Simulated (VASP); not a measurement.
# Ta16SiF2 in VASP: single point with PBE

Aim: the single point of Ta16SiF2 with PBE.

Program: VASP 6.6.1. These are calculated values, not measurements. Logs are shortened: lines on timing, memory, paths and dates and some standing lists are left out, and cuts for length are marked.

## Step 1: The cell of the first run

The cell holds a slab with vacuum, 19 atoms: a = 6.620 Å, b = 5.733 Å, c = 19.022 Å, α = 90.00°, β = 90.00°, γ = 54.74°.

## Step 2: Single point, PBE

INCAR

```
  PREC = Accurate
  ENCUT = 520
  EDIFF = 1E-6
  ISMEAR = -1
  SIGMA = 0.1
  LREAL = F
  LASPH = T
  NELM = 120
  ALGO = Normal
  ISIF = 2
  LWAVE = F
  LCHARG = F
  GGA = PE
  NBANDS = 112
  GGA_COMPAT = F
  NELMDL = -8
```

KPOINTS

```
regular mesh
0
Gamma
  3 4 1
```

POSCAR

```
Ta16SiF2
1.0
    6.6200000000      0.0000000000      0.0000000000
    3.3100000000      4.6810470000      0.0000000000
    0.0000000000      0.0000000000     19.0215700000
Ta Si F
16 1 2
Direct
   -0.2500000000      0.5000000000      0.0525719000
    0.2500000000      0.5000000000      0.0525719000
   -0.2500000000      1.0000000000      0.0525719000
    0.2500000000      1.0000000000      0.0525719000
   -0.0012805054     -0.0005064227      0.1706589877
    0.5002224912      0.0007883649      0.1709429398
   -0.0006836523      0.4996044332      0.1711391435
    0.5000653597      0.5002001362      0.1711505087
   -0.2506447000      0.4978970569      0.2940972910
    0.2521970972      0.4987198194      0.2942979072
   -0.2468606061      0.9978869895      0.2959312951
    0.2482012454      0.9998581846      0.2916041575
    0.0243543401     -0.0078677840      0.4205043061
    0.4705659265      0.0129105616      0.4142419404
   -0.0153612996      0.5201007554      0.4127739588
    0.5014402577      0.4930361878      0.4150266009
   -0.2496863227      0.9129978764      0.5177508093
   -0.2586019317      0.8317877930      0.5981849349
   -0.1048517555      1.0827173841      0.5345214089
```

Potentials or basis: VASP PAW PBE potentials, release 64 (Ta_pv, Si, F).

The run is started by

```console
$ cat potpaw_PBE.64/Ta_pv/POTCAR potpaw_PBE.64/Si/POTCAR potpaw_PBE.64/F/POTCAR > POTCAR
$ mpirun -np 1 vasp_std > vasp.out
```

OUTCAR:

```text
PREC = Accurate
   ENCUT = 520
   EDIFF = 1E-6
   ISMEAR = -1
   LREAL = F
   LASPH = T
   NELM = 120
   ISIF = 2
   GGA = PE
   NELMDL = -8

 ion  position               nearest neighbor table
   1  0.750  0.500  0.053-   7 2.79   8 2.80   3 2.87   3 2.87   4 2.87   4 2.87   5 3.25   6 3.25
                             2 3.31   2 3.31
   2  0.250  0.500  0.053-   8 2.80   7 2.80   4 2.87   3 2.87   4 2.87   3 2.87   5 3.24   6 3.25
                             1 3.31   1 3.31
   3  0.750  0.000  0.053-   5 2.78   6 2.79   1 2.87   1 2.87   2 2.87   2 2.87   8 3.25   7 3.25
                             4 3.31   4 3.31
   4  0.250  0.000  0.053-   5 2.80   6 2.80   2 2.87   1 2.87   2 2.87   1 2.87   7 3.25   8 3.25
                             3 3.31   3 3.31
   5  0.999  0.999  0.171-   3 2.78   4 2.80  12 2.83   8 2.86   7 2.86   7 2.87   8 2.87  11 2.89
                             2 3.24   1 3.25   6 3.30   9 3.31  10 3.32   6 3.32
   6  0.500  0.001  0.171-   3 2.79   4 2.80  12 2.84   8 2.86   7 2.87   7 2.87   8 2.87  11 2.90
                             2 3.25   1 3.25   5 3.30  10 3.31   9 3.32   5 3.32
   7  0.999  0.500  0.171-   1 2.79   2 2.80   5 2.86   6 2.87   6 2.87   9 2.87   5 2.87  10 2.88
                             4 3.25   3 3.25  12 3.27   8 3.30   8 3.32  11 3.33
   8  0.500  0.500  0.171-   1 2.80   2 2.80   9 2.86   6 2.86   5 2.86  10 2.86   5 2.87   6 2.87
                             4 3.25   3 3.25  12 3.27   7 3.30   7 3.32  11 3.34
   9  0.749  0.498  0.294-  15 2.79  16 2.84  11 2.85   8 2.86  12 2.86   7 2.87  12 2.88  11 2.88
                            10 3.29   5 3.31   6 3.32  14 3.32  10 3.33  13 3.38
  10  0.252  0.499  0.294-  16 2.82  15 2.82  12 2.86  11 2.86   8 2.86  11 2.87  12 2.88   7 2.88
                            14 3.23   9 3.29   6 3.31   5 3.32   9 3.33  13 3.33
  11  0.753  0.998  0.296-   9 2.85  10 2.86  10 2.87   9 2.88   5 2.89  14 2.90   6 2.90  13 2.96
                            15 3.15  16 3.24  12 3.28   7 3.33  12 3.34   8 3.34
  12  0.248  1.000  0.292-  14 2.78   5 2.83   6 2.84  10 2.86   9 2.86   9 2.88  10 2.88  13 2.88
                             8 3.27   7 3.27  11 3.28  11 3.34  16 3.34  15 3.35
  13  0.024  0.992  0.421-  19 2.28  16 2.78  17 2.81  15 2.87  12 2.88  15 2.89  16 2.96  11 2.96
                            14 3.03  10 3.33   9 3.38  14 3.60
  14  0.471  0.013  0.414-  17 2.53  12 2.78  15 2.83  16 2.87  16 2.88  11 2.90  15 2.91  13 3.03
                            10 3.23   9 3.32  13 3.60
  15  0.985  0.520  0.413-  17 2.73   9 2.79  10 2.82  14 2.83  13 2.87  13 2.89  14 2.91  11 3.15
                            16 3.29  16 3.33  12 3.35
  16  0.501  0.493  0.415-  13 2.78  10 2.82   9 2.84  14 2.87  14 2.88  13 2.96  11 3.24  15 3.29
                            15 3.33  12 3.34  17 3.36
  17  0.750  0.913  0.518-  18 1.61  19 1.75  14 2.53  15 2.73  13 2.81  16 3.36
  18  0.741  0.832  0.598-  17 1.61
  19  0.895  0.083  0.535-  17 1.75  13 2.28

  LATTYP: Found a base centered orthorhombic cell.
 ALAT       =     6.6200000000
 B/A-ratio  =     1.4142135952
 C/A-ratio  =     2.8733489426

  Lattice vectors:

 A1 = (   3.3100000000,  -4.6810470000,   0.0000000000)
 A2 = (   3.3100000000,   4.6810470000,   0.0000000000)
 A3 = (   0.0000000000,   0.0000000000,  19.0215700000)

[... 164 lines left out ...]
     AMIX     =   0.40;   BMIX     =  1.00
     AMIX_MAG =   1.60;   BMIX_MAG =  1.00
  volume/ion in A,a.u.               =      31.02       209.36
  Fermi-wavevector in a.u.,A,eV,Ry     =   1.130298  2.135953 17.382444  1.277574
  Thomas-Fermi vector in A             =   2.266994
   LORBIT       =      0    0 simple, 1 ext, 2 COOP (PROOUT), +10 PAW based schemes
   GGA     = PE    functional components
   LHFCALC =     F    Hartree Fock is set to
   AEXX    =    0.0000 exact exchange contribution
   IVDW    =     0    specifies the selected vdW correction
   LEPSILON=     F    determine dielectric tensor
   LRPA    =     F    only Hartree local field effects (RPA)
 non-spin polarized calculation
  energy-cutoff  :      520.00
  volume of cell :      589.45
 maximum number of plane-waves:     15903
 NGX is ok and might be reduce to    50
   NGX = 25   NGY = 21   NGZ = 71

 number of electron     193.9999990 magnetization

 Free energy of the ion-electron system (eV)
  ---------------------------------------------------
  ext. energy  EPLUGINS =         0.00000000
  ---------------------------------------------------
  free energy    TOTEN  =      -197.61639198 eV

  energy without entropy =     -196.92055838  energy(sigma->0) =     -197.26847518

 E-fermi :   0.8810     XC(G=0):  -7.7911

 val. band max:        0.8755657008   @ k =   0.3333   0.2500   0.0000
 cond. band min:       0.9044810026   @ k =  -0.3333   0.2500   0.0000
 fundamental gap:      0.0289153017
 Fermi energy:         0.8810294673

 k-point     1 :       0.0000    0.0000    0.0000
  band No.  band energies     occupation
      1     -33.7070      2.00000
      2     -33.6243      2.00000
      3     -33.5987      2.00000
      4     -33.5894      2.00000
      5     -33.5842      2.00000
      6     -33.5700      2.00000
[... 773 lines left out ...]
    108       2.4713      0.00000
    109       2.5062      0.00000
 [bands above 109 left out]

------------------------ aborting loop because EDIFF is reached ----------------------------------------

  FORCE on cell =-STRESS in cart. coord.  units (eV):
  Direction    XX          YY          ZZ          XY          YZ          ZX
  --------------------------------------------------------------------------------------
  -------------------------------------------------------------------------------------
  Total       -4.9910718     -6.3267910      0.3006154      0.4833371     -0.0185532     -0.0219826
  in kB      -13.5661636    -17.1967635      0.8170985      1.3137519     -0.0504292     -0.0597505
  external PRESSURE =      -9.9819429 kB  Pullay stress =       0.0000000 kB

 VOLUME and BASIS-vectors are now :
 -----------------------------------------------------------------------------
  energy-cutoff  :      520.00
  volume of cell :      589.45
      direct lattice vectors                 reciprocal lattice vectors
     6.620000000  0.000000000  0.000000000     0.151057402 -0.106813711  0.000000000
     3.310000000  4.681047000  0.000000000     0.000000000  0.213627421  0.000000000
     0.000000000  0.000000000 19.021570000     0.000000000  0.000000000  0.052571896

 POSITION                                       TOTAL-FORCE (eV/Angst)
 -----------------------------------------------------------------------------------
      6.62000      2.34052      1.00000        -0.019464      0.004496      0.031014
      3.31000      2.34052      1.00000         0.011693      0.003894     -0.016472
      4.96500      0.00000      1.00000         0.001803     -0.019438     -0.005013
      1.65500      0.00000      1.00000         0.005888      0.014947     -0.026101
      9.91985      4.67868      3.24620         0.001201     -0.001755     -0.001091
      3.31408      0.00369      3.25160        -0.000173     -0.005568     -0.003954
[... 11 lines left out ...]
      7.66127      3.89364     11.37842        -0.030869     -0.042046      0.186373
      6.19968      0.38720     10.16744         0.085210      0.052506      0.057256
 -----------------------------------------------------------------------------------
    total drift:                                0.000108     -0.000181      0.002241

  FREE ENERGIE OF THE ION-ELECTRON SYSTEM (eV)
  ---------------------------------------------------
  free  energy   TOTEN  =      -197.6163919773 eV

  energy  without entropy=     -196.9205583759  energy(sigma->0) =     -197.26847518
```

OSZICAR:

```text
N       E                     dE             d eps       ncg     rms          rms(c)
DAV:   1     0.197938200059E+04    0.19794E+04   -0.10866E+05  1904   0.163E+03
DAV:   2    -0.858732688146E+02   -0.20653E+04   -0.20242E+04  1768   0.458E+02
DAV:   3    -0.207151786809E+03   -0.12128E+03   -0.11646E+03  2096   0.919E+01
[... 24 lines left out ...]
DAV:  28    -0.197616372951E+03   -0.22878E-04   -0.25670E-06  1272   0.640E-03    0.290E-03
DAV:  29    -0.197616382779E+03   -0.98278E-05   -0.66687E-07  1024   0.262E-03    0.181E-03
DAV:  30    -0.197616389450E+03   -0.66712E-05   -0.98139E-07  1216   0.248E-03    0.123E-03
DAV:  31    -0.197616391508E+03   -0.20578E-05   -0.26128E-07   992   0.171E-03    0.742E-04
DAV:  32    -0.197616391977E+03   -0.46944E-06   -0.17567E-07   968   0.123E-03
   1 F= -.19761639E+03 E0= -.19726848E+03  d E =-.695834E+00
```

stdout:

```text
POSCAR found type information on POSCAR TaSiF
 POSCAR found :  3 types and      19 ions
 scaLAPACK will be used
 -----------------------------------------------------------------------------
|                                                                             |
|                                                                             |
|     You have a (more or less) 'large supercell' and for larger cells it     |
|     might be more efficient to use real-space projection operators.         |
|     Therefore, try LREAL= Auto in the INCAR file.                           |
|     Mind: For very accurate calculation, you might also keep the            |
|     reciprocal projection scheme (i.e. LREAL=.FALSE.).                      |
|                                                                             |
 -----------------------------------------------------------------------------

 LDA part: xc-table for (Slater+PW92), standard interpolation
 POSCAR, INCAR and KPOINTS ok, starting setup
 FFT: planning ... GRIDC
 FFT: planning ... GRID_SOFT
 FFT: planning ... GRID
 WAVECAR not read
 entering main loop
```

It took 52 min on 1 thread of Intel Xeon 8259CL, shared host; peak memory 0.9 GiB.

Results:

* Free energy: -197.6164 eV
* Largest force: 0.197 eV/Å
* Band gap on the k mesh: zero (bands 97 and 98 overlap by 0.61 eV)

Forces in eV/Å, atoms in the order of the input:
```
Ta  -0.019  0.004  0.031
Ta   0.012  0.004 -0.016
Ta   0.002 -0.019 -0.005
Ta   0.006  0.015 -0.026
Ta   0.001 -0.002 -0.001
Ta   0.000 -0.006 -0.004
Ta  -0.003 -0.001  0.000
Ta  -0.003 -0.009 -0.005
Ta  -0.008  0.009  0.003
Ta   0.009  0.007  0.002
Ta   0.004  0.000  0.001
Ta   0.002  0.004  0.005
Ta   0.023 -0.020 -0.044
Ta  -0.003 -0.006 -0.007
Ta   0.003  0.008  0.008
Ta  -0.017  0.003  0.004
Si  -0.061  0.000 -0.187
F   -0.031 -0.042  0.186
F    0.085  0.053  0.057
```

Caveat: there is no dipole correction, which matters where the two faces differ; spin-orbit coupling is left out, which moves the levels of the heavy elements.

The gap in the log of VASP goes by the Fermi energy; the results here count the filled bands.